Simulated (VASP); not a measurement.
Write the native input for VASP 6.6.1 that does the following.

| Item | Value |
| --- | --- |
| Task | single point |
| Functional | PBE |
| Potentials or basis | VASP PAW PBE potentials, release 64 (Mn_pv) |
| Cutoff | 520 eV |
| k mesh | 20 × 20 × 20 |
| Occupations | fermi-dirac, width 0.03 eV |
| Spin | collinear spin, ferromagnetic start |
| Starting moments | [4.0] μB |
| Dipole correction | no |
| Further INCAR settings | ALGO = Normal; EDIFF = 1e-07; NBANDS = 16 |

The structure of Mn lies in POSCAR:

```
Mn
1.0
   -1.3864450114      1.3864450114      1.3864450114
    1.3864450114     -1.3864450114      1.3864450114
    1.3864450114      1.3864450114     -1.3864450114
Mn
1
Direct
    0.0000000000      0.0000000000      0.0000000000
```

This cell differs from its parent crystal: volume scaled by 0.975.

The input as run:

INCAR

```
ALGO = Normal ; EDIFF = 1E-7
ENCUT = 520 ; GGA = PE
ISIF = 2 ; ISMEAR = -1
ISPIN = 2 ; LASPH = True
LCHARG = True ; LELF = True
LMAXMIX = 4 ; LORBIT = 11
LREAL = False ; LVHAR = True
LWAVE = False ; MAGMOM = 4
NBANDS = 16 ; NELM = 150
PREC = Accurate ; SIGMA = 0.03
```

KPOINTS

```
k-points
0
Gamma
  20 20 20
```

Potentials or basis: VASP PAW PBE potentials, release 64 (Mn_pv).

The run is started by

```console
$ cat potpaw_PBE.64/Mn_pv/POTCAR > POTCAR
$ mpirun -np 1 vasp_std > vasp.out
```

Results of the run:

```yaml
Pressure: 6.6 GPa
Net_moment: 0.81 μB per cell
Site_moments: Mn +0.81 μB
Valence_electrons_inside_the_program's_atomic_spheres: Mn 11.99
```

Caveat: the moment fell far below its start of 4 μB, so a state of higher moment may lie lower in energy.

It took 38 s on 1 thread of Intel(R) Xeon(R) 6975P-C (Granite Rapids), with other jobs on the host, peak memory 0.17 GiB.
